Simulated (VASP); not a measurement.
# HBr (P1) in VASP: a series of runs

The runs below take HBr through single point, with LDA.

Everything below comes from runs of VASP 6.6.1. Logs are shortened: lines on timing, memory, paths and dates and some standing lists are left out, and cuts for length are marked.

### 1 The cell of the first run

The typed cell holds 4 atoms: a = 4.094 Å, b = 4.094 Å, c = 5.614 Å, α = 90.00°, β = 90.00°, γ = 83.27°.

### 2 Single point, LDA

INCAR

```
SYSTEM = HBr
ALGO = Normal ; EDIFF = 1E-6
ENCUT = 400 ; GGA = CA
GGA_COMPAT = .False. ; ISIF = 2
ISMEAR = -1 ; LASPH = .True.
LCHARG = .True. ; LELF = .True.
LREAL = .False. ; LVHAR = .True.
LWAVE = .False. ; NBANDS = 16
NELM = 120 ; PREC = Accurate
SIGMA = 0.08
```

KPOINTS

```
k-points
0
Gamma
  5 5 4
  0 0 0
```

POSCAR

```
HBr
1.0
    3.0600000000     -2.7200000000      0.0000000000
    3.0600000000      2.7200000000      0.0000000000
    0.0000000000      0.0000000000      5.6140000000
H Br
2 2
Direct
    0.9464378676      0.0642121324      0.1788819024
    0.0741314338      0.9104920956      0.6878868899
    0.7502746732      0.2490893791      0.0010199501
    0.2494657271      0.7512296977      0.4988694336
```

Potentials or basis: VASP PAW LDA potentials, release 64 (H, Br).

The run is started by

```
cat potpaw_LDA.64/H/POTCAR potpaw_LDA.64/Br/POTCAR > POTCAR
mpirun -np 1 vasp_std > vasp.out
```

OUTCAR:

```text
SYSTEM = HBr
   EDIFF = 1E-6
   ENCUT = 400
   GGA = CA
   ISIF = 2
   ISMEAR = -1
   LASPH = .True.
   LREAL = .False.
   NELM = 120
   PREC = Accurate

 ion  position               nearest neighbor table
   1  0.946  0.064  0.179-   3 1.44
   2  0.074  0.910  0.688-   4 1.40
   3  0.750  0.249  0.001-   1 1.44
   4  0.249  0.751  0.499-   2 1.40

  LATTYP: Found a base centered orthorhombic cell.
 ALAT       =     5.4400000000
 B/A-ratio  =     1.1250000000
 C/A-ratio  =     1.0319852941

  Lattice vectors:

 A1 = (  -3.0600000000,  -2.7200000000,   0.0000000000)
 A2 = (   3.0600000000,  -2.7200000000,   0.0000000000)
 A3 = (   0.0000000000,   0.0000000000,   5.6140000000)

Analysis of symmetry for initial positions (statically):
=====================================================================
 Subroutine PRICEL returns:
 Original cell was already a primitive cell.

 Routine SETGRP: Setting up the symmetry group for a
 base centered orthorhombic supercell.

 Subroutine GETGRP returns: Found  1 space group operations
 (whereof  1 operations were pure point group operations)
 out of a pool of  8 trial point group operations.

The static configuration has the point symmetry C_1 .

Analysis of symmetry for dynamics (positions and initial velocities):
=====================================================================
 Subroutine PRICEL returns:
 Original cell was already a primitive cell.

 Routine SETGRP: Setting up the symmetry group for a
 base centered orthorhombic supercell.

 Subroutine GETGRP returns: Found  1 space group operations
 (whereof  1 operations were pure point group operations)
 out of a pool of  8 trial point group operations.

The dynamic configuration has the point symmetry C_1 .

 Subroutine INISYM returns: Found  1 space group operations
 (whereof  1 operations are pure point group operations),
 and found     1 'primitive' translations

----------------------------------------------------------------------------------------

                                     Primitive cell

  volume of cell :      93.4529

  direct lattice vectors                    reciprocal lattice vectors
     3.060000000 -2.720000000  0.000000000     0.163398693 -0.183823529  0.000000000
     3.060000000  2.720000000  0.000000000     0.163398693  0.183823529  0.000000000
     0.000000000  0.000000000  5.614000000     0.000000000  0.000000000  0.178126113

  length of vectors
     4.094142157  4.094142157  5.614000000     0.245947602  0.245947602  0.178126113

  position of ions in fractional coordinates (direct lattice)
     0.946437868  0.064212132  0.178881902
     0.074131434  0.910492096  0.687886890
     0.750274673  0.249089379  0.001019950
     0.249465727  0.751229698  0.498869434

  ion indices of the primitive-cell ions
   primitive index   ion index
                 1           1
                 2           2
                 3           3
                 4           4

----------------------------------------------------------------------------------------

 KPOINTS: k-points

Automatic generation of k-mesh.
 Grid dimensions read from file:
 generate k-points for:    5    5    4

 Generating k-lattice:

  Cartesian coordinates                     Fractional coordinates (reciprocal lattice)
     0.032679739 -0.036764706  0.000000000     0.200000000 -0.000000000  0.000000000
     0.032679739  0.036764706  0.000000000    -0.000000000  0.200000000  0.000000000
     0.000000000  0.000000000  0.044531528     0.000000000  0.000000000  0.250000000

  Length of vectors
     0.049189520  0.049189520  0.044531528

  Shift w.r.t. Gamma in fractional coordinates (k-lattice)
     0.000000000  0.000000000  0.000000000

 Subroutine IBZKPT returns following result:
 ===========================================

 Found     51 irreducible k-points:

 Following reciprocal coordinates:
            Coordinates               Weight
  0.000000  0.000000  0.000000      1.000000
  0.200000 -0.000000  0.000000      2.000000
  0.000000 -0.200000  0.000000      2.000000
  0.400000 -0.000000  0.000000      2.000000
  0.000000 -0.400000  0.000000      2.000000
  0.200000  0.200000  0.000000      2.000000
[... 16 lines left out ...]
  0.200000  0.200000  0.250000      2.000000
 -0.200000 -0.200000  0.250000      2.000000
 [... further k-points ...]
   k-points           NKPTS =     51   k-points in BZ     NKDIM =     51   number of bands    NBANDS=     16
   number of dos      NEDOS =    301   number of ions     NIONS =      4
   total plane-waves  NPLWV =  31360
   dimension x,y,z NGX =    28 NGY =   28 NGZ =   40
   dimension x,y,z NGXF=    56 NGYF=   56 NGZF=   80
   ions per type =               2   2
   NGX,Y,Z   is equivalent  to a cutoff of  11.37, 11.37, 11.85 a.u.
   NGXF,Y,Z  is equivalent  to a cutoff of  22.74, 22.74, 23.69 a.u.
 SYSTEM =  HBr
   PREC   = accura    normal or accurate (medium, high low for compatibility)
   ISTART =      0    job   : 0-new  1-cont  2-samecut
   ICHARG =      2    charge: 1-file 2-atom 10-const
   ISPIN  =      1    spin polarized calculation?
   LNONCOLLINEAR =      F non collinear calculations
   LSORBIT =      F    spin-orbit coupling
   LASPH  =      T    aspherical Exc in radial PAW
   ENCUT  =  400.0 eV  29.40 Ry    5.42 a.u.   6.68  6.68  9.16*2*pi/ulx,y,z
   NELM   =    120;   NELMIN=  2; NELMDL= -5     # of ELM steps
   EDIFF  = 0.1E-05   stopping-criterion for ELM
   LREAL  =      F    real-space projection
   EDIFFG = 0.1E-04   stopping-criterion for IOM
   NSW    =      0    number of steps for IOM
   IBRION =     -1    ionic relax: 0-MD 1-quasi-New 2-CG
   NFREE  =      0    steps in history (QN), initial steepest desc. (CG)
   ISIF   =      2    stress and relaxation
   ISYM   =      2    0-nonsym 1-usesym 2-fastsym
   POTIM  = 0.5000    time-step for ionic-motion
   TEBEG  =    0.0;   TEEND  =   0.0 temperature during run
   PSTRESS=    0.0 pullay stress
   NELECT =      16.0000    total number of electrons
   NUPDOWN=      -1.0000    fix difference up-down
   EMIN   =  10.00;   EMAX   =-10.00  energy-range for DOS
   EFERMI =   0.00;   METHOD = LEGACY
   ISMEAR =    -1;   SIGMA  =   0.08  broadening in eV -4-tet -1-fermi 0-gaus
   EFERMI_NEDOS =   21; number of points for ismear=-14 and -15
   IALGO  =     38    algorithm
   IMIX   =      4    mixing-type and parameters
     AMIX     =   0.40;   BMIX     =  1.00
     AMIX_MAG =   1.60;   BMIX_MAG =  1.00
  volume/ion in A,a.u.               =      23.36       157.66
  Fermi-wavevector in a.u.,A,eV,Ry     =   0.909042  1.717840 11.243273  0.826357
  Thomas-Fermi vector in A             =   2.033040
   LORBIT       =      0    0 simple, 1 ext, 2 COOP (PROOUT), +10 PAW based schemes
   GGA     = CA    functional components
   LHFCALC =     F    Hartree Fock is set to
   AEXX    =    0.0000 exact exchange contribution
   IVDW    =     0    specifies the selected vdW correction
   LEPSILON=     F    determine dielectric tensor
   LRPA    =     F    only Hartree local field effects (RPA)
 non-spin polarized calculation
  energy-cutoff  :      400.00
  volume of cell :       93.45
 maximum number of plane-waves:      1709
   NGX = 13   NGY = 13   NGZ = 19

 number of electron      16.0000000 magnetization

 Free energy of the ion-electron system (eV)
  ---------------------------------------------------
  ext. energy  EPLUGINS =         0.00000000
  ---------------------------------------------------
  free energy    TOTEN  =       -11.95358647 eV

  energy without entropy =      -11.95358647  energy(sigma->0) =      -11.95358647

 E-fermi :  -0.3608     XC(G=0):  -7.6217

 val. band max:       -2.0436579791   @ k =   0.0000   0.0000   0.0000
 cond. band min:       2.1864509064   @ k =   0.0000   0.0000   0.0000
 fundamental gap:      4.2301088855
 Fermi energy:        -0.3607558140

 k-point     1 :       0.0000    0.0000    0.0000
  band No.  band energies     occupation
      1     -16.3265      2.00000
      2     -15.7366      2.00000
      3      -6.8937      2.00000
      4      -6.0172      2.00000
      5      -2.7036      2.00000
      6      -2.5873      2.00000
[... 8 lines left out ...]
     15       9.4822      0.00000
     16       9.8593      0.00000

 k-point     2 :       0.2000   -0.0000    0.0000
  band No.  band energies     occupation
      1     -16.2584      2.00000
      2     -15.7500      2.00000
      3      -6.8326      2.00000
      4      -6.0876      2.00000
      5      -3.0434      2.00000
      6      -2.8457      2.00000
[... 8 lines left out ...]
     15       9.1969      0.00000
     16       9.5120      0.00000

 k-point     3 :       0.0000   -0.2000    0.0000
  band No.  band energies     occupation
      1     -16.2588      2.00000
      2     -15.7509      2.00000
      3      -6.8224      2.00000
      4      -6.0782      2.00000
      5      -3.0180      2.00000
      6      -2.8927      2.00000
[... 8 lines left out ...]
     15       9.1649      0.00000
     16       9.4230      0.00000

 k-point     4 :       0.4000   -0.0000    0.0000
  band No.  band energies     occupation
      1     -16.1211      2.00000
      2     -15.7970      2.00000
      3      -6.7469      2.00000
      4      -6.1947      2.00000
      5      -3.5455      2.00000
      6      -3.2930      2.00000
[... 8 lines left out ...]
     15       8.5255      0.00000
     16       8.9319      0.00000
[... 324 lines left out ...]
 k-point    22 :      -0.0000    0.4000   -0.2500
  band No.  band energies     occupation
      1     -16.0856      2.00000
      2     -15.8347      2.00000
      3      -6.7392      2.00000
      4      -6.3267      2.00000
      5      -3.4266      2.00000
      6      -3.1926      2.00000
[... 8 lines left out ...]
     15       8.8311      0.00000
     16       9.0296      0.00000

 k-point    23 :       0.2000    0.2000    0.2500
  band No.  band energies     occupation
      1     -16.1644      2.00000
      2     -15.7958      2.00000
      3      -6.6747      2.00000
      4      -6.2413      2.00000
      5      -3.2360      2.00000
      6      -3.0450      2.00000
[... 8 lines left out ...]
     15       8.7714      0.00000
     16       9.2555      0.00000

 k-point    24 :      -0.2000   -0.2000    0.2500
  band No.  band energies     occupation
      1     -16.1641      2.00000
      2     -15.7962      2.00000
      3      -6.6674      2.00000
      4      -6.2488      2.00000
      5      -3.2376      2.00000
      6      -3.0521      2.00000
[... 8 lines left out ...]
     15       8.7987      0.00000
     16       9.2667      0.00000

 [... further k-points ...]

------------------------ aborting loop because EDIFF is reached ----------------------------------------

  FORCE on cell =-STRESS in cart. coord.  units (eV):
  Direction    XX          YY          ZZ          XY          YZ          ZX
  --------------------------------------------------------------------------------------
  -------------------------------------------------------------------------------------
  Total       -0.5672243      0.3159986      0.5062915     -0.0559432      0.6797182     -0.0371229
  in kB       -9.7246211      5.4175511      8.6799744     -0.9591021     11.6532420     -0.6364432
  external PRESSURE =       1.4576348 kB  Pullay stress =       0.0000000 kB

 VOLUME and BASIS-vectors are now :
 -----------------------------------------------------------------------------
  energy-cutoff  :      400.00
  volume of cell :       93.45
      direct lattice vectors                 reciprocal lattice vectors
     3.060000000 -2.720000000  0.000000000     0.163398693 -0.183823529  0.000000000
     3.060000000  2.720000000  0.000000000     0.163398693  0.183823529  0.000000000
     0.000000000  0.000000000  5.614000000     0.000000000  0.000000000  0.178126113

 POSITION                                       TOTAL-FORCE (eV/Angst)
 -----------------------------------------------------------------------------------
      3.09259     -2.39965      1.00424         0.004413     -0.386193      0.451198
      3.01295      2.27490      3.86180        -0.039994      1.061352      1.113477
      3.05805     -1.36322      0.00573        -0.012296      0.261771     -0.408851
      3.06213      1.36480      2.80065         0.047877     -0.936930     -1.155825
 -----------------------------------------------------------------------------------
    total drift:                               -0.000073      0.000172     -0.000139

  FREE ENERGIE OF THE ION-ELECTRON SYSTEM (eV)
  ---------------------------------------------------
  free  energy   TOTEN  =       -11.9535864688 eV

  energy  without entropy=      -11.9535864687  energy(sigma->0) =      -11.95358647
```

Wall time 31 s (1 thread of Intel Xeon (Emerald Rapids), shared host); peak memory 0.18 GiB.

What came out:

| Quantity | Value |
| --- | --- |
| Free energy | -11.9536 eV |
| Pressure | 0.1 GPa |
| Largest force | 1.539 eV/Å |
| Band gap on the k mesh | 4.23 eV |

Forces on the atoms (eV/Å):
```
H    0.004 -0.386  0.451
H   -0.040  1.061  1.113
Br  -0.012  0.262 -0.409
Br   0.048 -0.937 -1.156
```

Stress tensor (GPa, compression positive):
```
-0.97 -0.10 -0.06
-0.10  0.54  1.17
-0.06  1.17  0.87
```

Caveat: forces of over 1 eV/Å act on the atoms, so gaps and moduli don't describe the material at rest.

### 3 Single point, LDA

INCAR

```
  ALGO = Normal
  EDIFF = 1E-6
  ENCUT = 400
  GGA_COMPAT = F
  ISIF = 2
  ISMEAR = -1
  LASPH = T
  LCHARG = T
  LELF = T
  LREAL = F
  LVHAR = T
  LWAVE = F
  NBANDS = 16
  NELM = 120
  PREC = Accurate
  SIGMA = 0.08
```

KPOINTS

```
k-points
0
Gamma
  5 5 4
```

POSCAR

```
HBr
1.0
    3.0600000000     -2.7200000000      0.0000000000
    3.0600000000      2.7200000000      0.0000000000
    0.0000000000      0.0000000000      5.6140000000
H Br
2 2
Direct
    0.9465010212      0.0641502859      0.1789442465
    0.0740642565      0.9105576389      0.6879574279
    0.7502739379      0.2490901144      0.0010190595
    0.2494668096      0.7512289420      0.4988685429
```

Potentials or basis: VASP PAW LDA potentials, release 64 (H, Br).

The run is started by

```
cat potpaw_LDA.64/H/POTCAR potpaw_LDA.64/Br/POTCAR > POTCAR
mpirun -np 1 vasp_std > vasp.out
```

Run time: 33 s. Hardware: 1 thread of Intel Xeon 8481C, shared host; peak memory 0.18 GiB.

The run converged. Its results:

```yaml
Free_energy: -11.9547 eV
Pressure: 0.1 GPa
Largest_force: 1.525 eV/Å
Band_gap_on_the_k_mesh: 4.23 eV
```

Forces on the atoms (eV/Å):
```
H    0.004 -0.379  0.444
H   -0.039  1.052  1.103
Br  -0.012  0.254 -0.402
Br   0.047 -0.927 -1.145
```

Stress tensor (GPa, compression positive):
```
-0.97 -0.09 -0.06
-0.09  0.51  1.16
-0.06  1.16  0.83
```

Levels at points of the mesh, in eV from the valence-band top:
```csv
k point,band 5,band 6,band 7,band 8,band 9,band 10,band 11,band 12
"(0.00, 0.00, 0.00)",-0.66,-0.54,-0.47,0.00,4.23,5.99,6.53,7.82
"(0.00, 0.00, 0.50)",-0.95,-0.94,-0.30,-0.26,6.32,6.67,7.50,7.71
```

Caveat: forces of over 1 eV/Å act on the atoms, so gaps and moduli don't describe the material at rest. Expect the measured gap to be larger: semilocal functionals such as LDA lack the derivative discontinuity.
